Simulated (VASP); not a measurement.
# K4MnFe3 (Pm-3m) in VASP: single point with PBE

Aim: the single point of K4MnFe3 with PBE.

Everything below comes from runs of VASP 6.6.1. Logs are shortened: lines on timing, memory, paths and dates and some standing lists are left out, and cuts for length are marked.

## (1) The cell of the first run

The structure is cubic, space group Pm-3m (No. 221). The conventional cell has a = 6.107 Å, b = 6.107 Å, c = 6.107 Å, α = 90.00°, β = 90.00°, γ = 90.00°. K (site symmetry m-3m) has 6 Fe at 3.05 Å within 4.0 Å. Within 4.0 Å of K (site symmetry 4/mmm) lie 4 Fe at 3.05 Å and 2 Mn at 3.05 Å. Fe (site symmetry 4/mmm) has 6 K at 3.05 Å within 4.0 Å. Within 4.0 Å of Mn (site symmetry m-3m) lie 6 K at 3.05 Å.

## (2) Single point, PBE

INCAR reads:

```
SYSTEM = K4MnFe3
PREC     = Accurate       ! precision mode
ENCUT    = 520            ! plane-wave cutoff, eV
EDIFF    = 1E-7           ! SCF threshold, eV
ISMEAR   = -1             ! smearing method
SIGMA    = 0.1            ! smearing width, eV
LREAL    = .False.        ! projectors in reciprocal space
LASPH    = .True.         ! aspherical terms in the spheres
NELM     = 80             ! most SCF steps
ALGO     = Normal         ! electronic algorithm
ISIF     = 2              ! what is computed and relaxed
LWAVE    = .False.        ! write WAVECAR
LCHARG   = .False.        ! write CHGCAR
GGA      = PE             ! functional
NBANDS   = 46             ! bands
```

KPOINTS reads:

```
Automatic mesh
0
Gamma
  6 6 6
  0 0 0
```

POSCAR reads:

```
K4MnFe3
1.0
    6.1074240000      0.0000000000      0.0000000000
    0.0000000000      6.1074240000      0.0000000000
    0.0000000000      0.0000000000      6.1074240000
K Fe Mn
4 3 1
Direct
    0.0000000000      0.0000000000      0.0000000000
    0.5000000000      0.5000000000      0.0000000000
    0.5000000000      0.0000000000      0.5000000000
    0.0000000000      0.5000000000      0.5000000000
    0.0000000000      0.5000000000      0.0000000000
    0.0000000000      0.0000000000      0.5000000000
    0.5000000000      0.0000000000      0.0000000000
    0.5000000000      0.5000000000      0.5000000000
```

Potentials or basis: VASP PAW PBE potentials, release 64 (K_sv, Fe, Mn_pv).

Launch:

```console
> cat potpaw_PBE.64/K_sv/POTCAR potpaw_PBE.64/Fe/POTCAR potpaw_PBE.64/Mn_pv/POTCAR > POTCAR
> mpirun -np 1 vasp_std > vasp.out
```

OUTCAR:

```text
SYSTEM = K4MnFe3
   PREC = Accurate
   ENCUT = 520
   EDIFF = 1E-7
   ISMEAR = -1
   LREAL = .False.
   LASPH = .True.
   NELM = 80
   ISIF = 2
   GGA = PE

 ion  position               nearest neighbor table
   1  0.000  0.000  0.000-   5 3.05   6 3.05   7 3.05   6 3.05   5 3.05   7 3.05
   2  0.500  0.500  0.000-   5 3.05   7 3.05   8 3.05   8 3.05   7 3.05   5 3.05
   3  0.500  0.000  0.500-   6 3.05   7 3.05   8 3.05   7 3.05   8 3.05   6 3.05
   4  0.000  0.500  0.500-   5 3.05   6 3.05   8 3.05   5 3.05   6 3.05   8 3.05
   5  0.000  0.500  0.000-   1 3.05   2 3.05   4 3.05   4 3.05   1 3.05   2 3.05
   6  0.000  0.000  0.500-   1 3.05   3 3.05   4 3.05   1 3.05   4 3.05   3 3.05
   7  0.500  0.000  0.000-   1 3.05   2 3.05   3 3.05   3 3.05   2 3.05   1 3.05
   8  0.500  0.500  0.500-   2 3.05   3 3.05   4 3.05   2 3.05   3 3.05   4 3.05

  LATTYP: Found a simple cubic cell.
 ALAT       =     6.1074240000

  Lattice vectors:

 A1 = (   6.1074240000,   0.0000000000,   0.0000000000)
 A2 = (   0.0000000000,   6.1074240000,   0.0000000000)
 A3 = (   0.0000000000,   0.0000000000,   6.1074240000)

Analysis of symmetry for initial positions (statically):
=====================================================================
 Subroutine PRICEL returns:
 Original cell was already a primitive cell.

 Routine SETGRP: Setting up the symmetry group for a
 simple cubic supercell.

 Subroutine GETGRP returns: Found 48 space group operations
 (whereof 48 operations were pure point group operations)
 out of a pool of 48 trial point group operations.

The static configuration has the point symmetry O_h .

Analysis of symmetry for dynamics (positions and initial velocities):
=====================================================================
 Subroutine PRICEL returns:
 Original cell was already a primitive cell.

 Routine SETGRP: Setting up the symmetry group for a
 simple cubic supercell.

 Subroutine GETGRP returns: Found 48 space group operations
 (whereof 48 operations were pure point group operations)
 out of a pool of 48 trial point group operations.

The dynamic configuration has the point symmetry O_h .

 Subroutine INISYM returns: Found 48 space group operations
 (whereof 48 operations are pure point group operations),
 and found     1 'primitive' translations

----------------------------------------------------------------------------------------

                                     Primitive cell

  volume of cell :     227.8108

  direct lattice vectors                    reciprocal lattice vectors
     6.107424000  0.000000000  0.000000000     0.163735152  0.000000000  0.000000000
     0.000000000  6.107424000  0.000000000     0.000000000  0.163735152  0.000000000
     0.000000000  0.000000000  6.107424000     0.000000000  0.000000000  0.163735152

  length of vectors
     6.107424000  6.107424000  6.107424000     0.163735152  0.163735152  0.163735152

  position of ions in fractional coordinates (direct lattice)
     0.000000000  0.000000000  0.000000000
     0.500000000  0.500000000  0.000000000
     0.500000000  0.000000000  0.500000000
     0.000000000  0.500000000  0.500000000
     0.000000000  0.500000000  0.000000000
     0.000000000  0.000000000  0.500000000
     0.500000000  0.000000000  0.000000000
     0.500000000  0.500000000  0.500000000

  ion indices of the primitive-cell ions
   primitive index   ion index
                 1           1
                 2           2
                 3           3
                 4           4
                 5           5
                 6           6
                 7           7
                 8           8

----------------------------------------------------------------------------------------

 KPOINTS: Automatic mesh

Automatic generation of k-mesh.
 Grid dimensions read from file:
 generate k-points for:    6    6    6

 Generating k-lattice:

  Cartesian coordinates                     Fractional coordinates (reciprocal lattice)
     0.027289192  0.000000000  0.000000000     0.166666667  0.000000000  0.000000000
     0.000000000  0.027289192  0.000000000     0.000000000  0.166666667  0.000000000
     0.000000000  0.000000000  0.027289192     0.000000000  0.000000000  0.166666667

  Length of vectors
     0.027289192  0.027289192  0.027289192

  Shift w.r.t. Gamma in fractional coordinates (k-lattice)
     0.000000000  0.000000000  0.000000000

 Subroutine IBZKPT returns following result:
 ===========================================

 Found     20 irreducible k-points:

 Following reciprocal coordinates:
            Coordinates               Weight
  0.000000  0.000000  0.000000      1.000000
  0.166667  0.000000  0.000000      6.000000
  0.333333  0.000000  0.000000      6.000000
  0.500000  0.000000  0.000000      3.000000
  0.166667  0.166667  0.000000     12.000000
  0.333333  0.166667  0.000000     24.000000
[... 12 lines left out ...]
  0.500000  0.500000  0.333333      6.000000
  0.500000  0.500000  0.500000      1.000000
   k-points           NKPTS =     20   k-points in BZ     NKDIM =     20   number of bands    NBANDS=     46
   number of dos      NEDOS =    301   number of ions     NIONS =      8
   total plane-waves  NPLWV = 110592
   dimension x,y,z NGX =    48 NGY =   48 NGZ =   48
   dimension x,y,z NGXF=    96 NGYF=   96 NGZF=   96
   ions per type =               4   3   1
   NGX,Y,Z   is equivalent  to a cutoff of  13.07, 13.07, 13.07 a.u.
   NGXF,Y,Z  is equivalent  to a cutoff of  26.13, 26.13, 26.13 a.u.
 SYSTEM =  K4MnFe3
   PREC   = accura    normal or accurate (medium, high low for compatibility)
   ISTART =      0    job   : 0-new  1-cont  2-samecut
   ICHARG =      2    charge: 1-file 2-atom 10-const
   ISPIN  =      1    spin polarized calculation?
   LNONCOLLINEAR =      F non collinear calculations
   LSORBIT =      F    spin-orbit coupling
   LASPH  =      T    aspherical Exc in radial PAW
   ENCUT  =  520.0 eV  38.22 Ry    6.18 a.u.  11.36 11.36 11.36*2*pi/ulx,y,z
   NELM   =     80;   NELMIN=  2; NELMDL= -5     # of ELM steps
   EDIFF  = 0.1E-06   stopping-criterion for ELM
   LREAL  =      F    real-space projection
   EDIFFG = 0.1E-05   stopping-criterion for IOM
   NSW    =      0    number of steps for IOM
   IBRION =     -1    ionic relax: 0-MD 1-quasi-New 2-CG
   NFREE  =      0    steps in history (QN), initial steepest desc. (CG)
   ISIF   =      2    stress and relaxation
   ISYM   =      2    0-nonsym 1-usesym 2-fastsym
   POTIM  = 0.5000    time-step for ionic-motion
   TEBEG  =    0.0;   TEEND  =   0.0 temperature during run
   PSTRESS=    0.0 pullay stress
   NELECT =      73.0000    total number of electrons
   NUPDOWN=      -1.0000    fix difference up-down
   EMIN   =  10.00;   EMAX   =-10.00  energy-range for DOS
   EFERMI =   0.00;   METHOD = LEGACY
   ISMEAR =    -1;   SIGMA  =   0.10  broadening in eV -4-tet -1-fermi 0-gaus
   EFERMI_NEDOS =   21; number of points for ismear=-14 and -15
   IALGO  =     38    algorithm
   IMIX   =      4    mixing-type and parameters
     AMIX     =   0.40;   BMIX     =  1.00
     AMIX_MAG =   1.60;   BMIX_MAG =  1.00
  volume/ion in A,a.u.               =      28.48       192.17
  Fermi-wavevector in a.u.,A,eV,Ry     =   1.120274  2.117011 17.075510  1.255015
  Thomas-Fermi vector in A             =   2.256920
   LORBIT       =      0    0 simple, 1 ext, 2 COOP (PROOUT), +10 PAW based schemes
   GGA     = PE    functional components
   LHFCALC =     F    Hartree Fock is set to
   AEXX    =    0.0000 exact exchange contribution
   IVDW    =     0    specifies the selected vdW correction
   LEPSILON=     F    determine dielectric tensor
   LRPA    =     F    only Hartree local field effects (RPA)
 non-spin polarized calculation
  energy-cutoff  :      520.00
  volume of cell :      227.81
 maximum number of plane-waves:      6154
 NGX is ok and might be reduce to    48
   NGX = 23   NGY = 23   NGZ = 23

 number of electron      72.9999999 magnetization

 Free energy of the ion-electron system (eV)
  ---------------------------------------------------
  ext. energy  EPLUGINS =         0.00000000
  ---------------------------------------------------
  free energy    TOTEN  =       -16.29675389 eV

  energy without entropy =      -14.60923618  energy(sigma->0) =      -15.45299503

 E-fermi :   1.0530     XC(G=0):  -8.5509

 val. band max:        1.0529477161   @ k =   0.3333   0.3333   0.0000
 cond. band min:       1.0541206311   @ k =   0.5000   0.5000   0.1667
 fundamental gap:      0.0011729150
 Fermi energy:         1.0530040853

 k-point     1 :       0.0000    0.0000    0.0000
  band No.  band energies     occupation
      1     -46.1325      2.00000
      2     -46.1325      2.00000
      3     -46.1325      2.00000
      4     -28.9409      2.00000
      5     -28.9239      2.00000
      6     -28.9239      2.00000
[... 38 lines left out ...]
     45       2.4946      0.00000
     46       2.4946      0.00000

 k-point     2 :       0.1667    0.0000    0.0000
  band No.  band energies     occupation
      1     -46.1325      2.00000
      2     -46.1325      2.00000
      3     -46.1325      2.00000
      4     -28.9397      2.00000
      5     -28.9247      2.00000
      6     -28.9238      2.00000
[... 38 lines left out ...]
     45       2.6200      0.00000
     46       2.7788      0.00000

 k-point     3 :       0.3333    0.0000    0.0000
  band No.  band energies     occupation
      1     -46.1325      2.00000
      2     -46.1325      2.00000
      3     -46.1325      2.00000
      4     -28.9365      2.00000
      5     -28.9270      2.00000
      6     -28.9236      2.00000
[... 822 lines left out ...]
     45       2.0216      0.00012
     46       2.0363      0.00011

 k-point    20 :       0.5000    0.5000    0.5000
  band No.  band energies     occupation
      1     -46.1325      2.00000
      2     -46.1325      2.00000
      3     -46.1325      2.00000
      4     -28.9278      2.00000
      5     -28.9278      2.00000
      6     -28.9278      2.00000
[... 38 lines left out ...]
     45       1.5684      0.01148
     46       1.5763      0.01062

------------------------ aborting loop because EDIFF is reached ----------------------------------------

  FORCE on cell =-STRESS in cart. coord.  units (eV):
  Direction    XX          YY          ZZ          XY          YZ          ZX
  --------------------------------------------------------------------------------------
  -------------------------------------------------------------------------------------
  Total        4.1637807      4.1637807      4.1637807      0.0000000      0.0000000      0.0000000
  in kB       29.2835831     29.2835831     29.2835831      0.0000000      0.0000000      0.0000000
  external PRESSURE =      29.2835831 kB  Pullay stress =       0.0000000 kB

 VOLUME and BASIS-vectors are now :
 -----------------------------------------------------------------------------
  energy-cutoff  :      520.00
  volume of cell :      227.81
      direct lattice vectors                 reciprocal lattice vectors
     6.107424000  0.000000000  0.000000000     0.163735152  0.000000000  0.000000000
     0.000000000  6.107424000  0.000000000     0.000000000  0.163735152  0.000000000
     0.000000000  0.000000000  6.107424000     0.000000000  0.000000000  0.163735152

 POSITION                                       TOTAL-FORCE (eV/Angst)
 -----------------------------------------------------------------------------------
      0.00000      0.00000      0.00000         0.000000      0.000000      0.000000
      3.05371      3.05371      0.00000         0.000000      0.000000      0.000000
      3.05371      0.00000      3.05371         0.000000      0.000000      0.000000
      0.00000      3.05371      3.05371         0.000000      0.000000      0.000000
      0.00000      3.05371      0.00000         0.000000      0.000000      0.000000
      0.00000      0.00000      3.05371         0.000000      0.000000      0.000000
      3.05371      0.00000      0.00000         0.000000      0.000000      0.000000
      3.05371      3.05371      3.05371         0.000000      0.000000      0.000000
 -----------------------------------------------------------------------------------
    total drift:                                0.000000      0.000000      0.000000

  FREE ENERGIE OF THE ION-ELECTRON SYSTEM (eV)
  ---------------------------------------------------
  free  energy   TOTEN  =       -16.2967538920 eV

  energy  without entropy=      -14.6092361768  energy(sigma->0) =      -15.45299503
```

It took 13 min on 1 thread of Intel Xeon 8259CL, shared host; peak memory 0.46 GiB.

Results:

```
Free energy            : -16.2968 eV
Pressure               : 2.9 GPa
Band gap on the k mesh : zero (an odd number of electrons rules out a gap without spin polarisation)
```

Levels at points of the mesh, in eV from the Fermi level:
```
           k point  band 33  band 34  band 35  band 36  band 37  band 38  band 39  band 40  band 41  band 42
(0.00, 0.00, 0.00)    -0.14    -0.14     0.07     0.07     0.07     0.07     0.07     0.07     0.13     0.13
(0.50, 0.00, 0.00)    -0.12    -0.11    -0.10    -0.08    -0.08    -0.08    -0.02     0.07     0.08     0.12
(0.50, 0.50, 0.00)    -0.11    -0.07    -0.07    -0.04    -0.04    -0.04     0.05     0.13     0.13     0.18
(0.50, 0.50, 0.50)     0.04     0.04     0.07     0.07     0.07     0.12     0.12     0.12     0.12     0.12
```

Caveat: the run has no spin polarisation. Spin polarisation is off, so any magnetic state and its effect on volume and gap are missing.
